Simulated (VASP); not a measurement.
# B2Br: single point with LDA

The system is B2Br.

```
B Br
1.0
     3.53012    0.00000    0.00000
    -1.76506    3.05717    0.00000
     0.00000    0.00000    3.80449
B Br
2 1
Direct
  0.33330 0.66670 0.50000
  0.66660 0.33330 0.50000
  0.00000 0.00000 0.00000
```

```json
{
 "Program": "VASP 6.6.1",
 "Task": "single point",
 "Functional": "LDA",
 "Potentials or basis": "VASP PAW LDA potentials, release 64 (B, Br)",
 "Cutoff": "500 eV",
 "k mesh": "6 × 6 × 5",
 "Occupations": "gaussian, width 0.02 eV",
 "Spin": "no spin polarisation"
}
```

```
Pressure               : -12.7 GPa
Band gap on the k mesh : zero (an odd number of electrons rules out a gap without spin polarisation)
```

Forces on the atoms (eV/Å):
```
B    0.000  0.003  0.000
B    0.000 -0.003  0.000
Br   0.000  0.000  0.000
```

Stress tensor (GPa, compression positive):
```
-24.00   0.00   0.00
  0.00 -24.00   0.00
  0.00   0.00   9.82
```

Levels at points of the mesh, in eV from the Fermi level:
```
           k point  band 3  band 4  band 5  band 6  band 7  band 8  band 9  band 10
(0.00, 0.00, 0.00)   -5.32   -2.48   -2.48   -0.50   -0.50    3.59    3.62     5.04
(0.50, 0.00, 0.00)   -4.92   -4.48   -3.30   -1.46    0.12    0.86    2.54     3.94
(0.00, 0.50, 0.00)   -4.92   -4.48   -3.30   -1.46    0.12    0.86    2.54     3.94
```

Wall time 20 s on 1 thread of Intel(R) Xeon(R) 6975P-C (Granite Rapids), with other jobs on the host, peak memory 0.14 GiB.

Caveat: the stress differs along the axes, from -24 to 10 GPa; an odd number of electrons without spin polarisation forces a metal; a magnetic or distorted state may lie lower.
